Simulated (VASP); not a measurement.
Here is a VASP 6.6.1 calculation.

File INCAR:

```
ALGO = Normal ; EDIFF = 1E-6
ENCUT = 520 ; GGA = PE
ISIF = 2 ; ISMEAR = 0
LASPH = T ; LCHARG = T
LELF = T ; LREAL = Auto
LVHAR = T ; LWAVE = F
NBANDS = 118 ; NELM = 60
PREC = Accurate ; SIGMA = 0.1
```

File KPOINTS:

```
k-points
0
Gamma
  3 3 3
```

POSCAR

```
Nb16H
1.0
    6.6000000000      0.0000000000      0.0000000000
    0.0000000000      6.6000000000      0.0000000000
    0.0000000000      0.0000000000      6.6000000000
Nb H
16 1
Direct
    0.0016516243      0.0004914130     -0.0001585099
    0.5022854283      0.0004585192     -0.0001571206
    0.0016534650      0.5006822641     -0.0001533888
   -0.0057255396      0.0070423817      0.4998485675
    0.2482065983      0.2505998480      0.2499814568
    0.5023595171      0.5006430430     -0.0001555679
    0.4998538018      0.0015923946      0.4998325403
    0.7475598060      0.2506027977      0.2499754786
   -0.0056772109      0.4942894550      0.4998556422
    0.2555735487      0.7505484760      0.2434356042
    0.2482060724      0.2505938561      0.7497093427
    0.4999385695      0.4995932092      0.4998354270
    0.7499561480      0.7506353444      0.2488065397
    0.7475434964      0.2505999511      0.7497322884
    0.2555685919      0.7505427424      0.7562221409
    0.7499367263      0.7506333115      0.7508795380
    0.1248059567      0.7507668929      0.4998231210
```

Potentials or basis: VASP PAW PBE potentials, release 64 (Nb_sv, H).

Run with:

```console
$ cat potpaw_PBE.64/Nb_sv/POTCAR potpaw_PBE.64/H/POTCAR > POTCAR
$ mpirun -np 1 vasp_std > vasp.out
```

(1) Predict the pressure.

(2) Predict the largest force.

(3) What does it give for the band gap on the k mesh?

Results:

(1) 2.2 GPa.

(2) 0.009 eV/Å.

(3) zero (an odd number of electrons rules out a gap without spin polarisation).

Timing: the PBE single point behind this (17 atoms in its input) took 20 min on one MPI rank of AMD EPYC 7R43 (Zen 3). The host was shared with other jobs.
